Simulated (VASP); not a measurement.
Wanted: the native input for a VASP 6.6.1 run.

| Quantity | Value |
| --- | --- |
| Task | single point |
| Functional | PBE |
| Potentials or basis | VASP PAW PBE potentials, release 64 (I) |
| Cutoff | 520 eV |
| k mesh | 18 × 18 × 18 |
| Occupations | gaussian, width 0.1 eV |
| Spin | no spin polarisation |
| Dipole correction | no |
| Further INCAR settings | ALGO = Fast; EDIFF = 1e-07; NBANDS = 10 |

The structure of I lies in POSCAR:

```
I
1.0
   -1.6481553149      1.6481553149      4.6016425358
    1.6481553149     -1.6481553149      4.6016425358
    1.6481553149      1.6481553149     -4.6016425358
I
1
Direct
    0.0000000000      0.0000000000      0.0000000000
```

This cell differs from its parent crystal: strained.

One way to write it, as run:

INCAR

```
SYSTEM = I
PREC = Accurate ; ENCUT = 520
EDIFF = 1E-7 ; ISMEAR = 0
SIGMA = 0.1 ; LREAL = .FALSE.
LASPH = .TRUE. ; NELM = 60
ALGO = Fast ; ISIF = 2
LWAVE = .FALSE. ; LCHARG = .TRUE.
GGA = PE ; LELF = .TRUE.
LVHAR = .TRUE. ; NBANDS = 10
```

KPOINTS

```
regular mesh
0
G
  18 18 18
  0 0 0
```

Potentials or basis: VASP PAW PBE potentials, release 64 (I).

Run with:

```sh
$ cat potpaw_PBE.64/I/POTCAR > POTCAR
$ mpirun -np 1 vasp_std > vasp.out
```

Results of the run:

The pressure is -1.0 GPa. The band gap on the k mesh is zero (an odd number of electrons rules out a gap without spin polarisation).

Caveat: the cell differs from its parent crystal (strained); spin-orbit coupling is left out, which moves the levels of the heavy elements; an odd number of electrons without spin polarisation forces a metal; a magnetic or distorted state may lie lower.

Wall time 14 min on 1 thread of Oxide Virtual Turin-like Processor (shared host), peak memory 0.38 GiB.
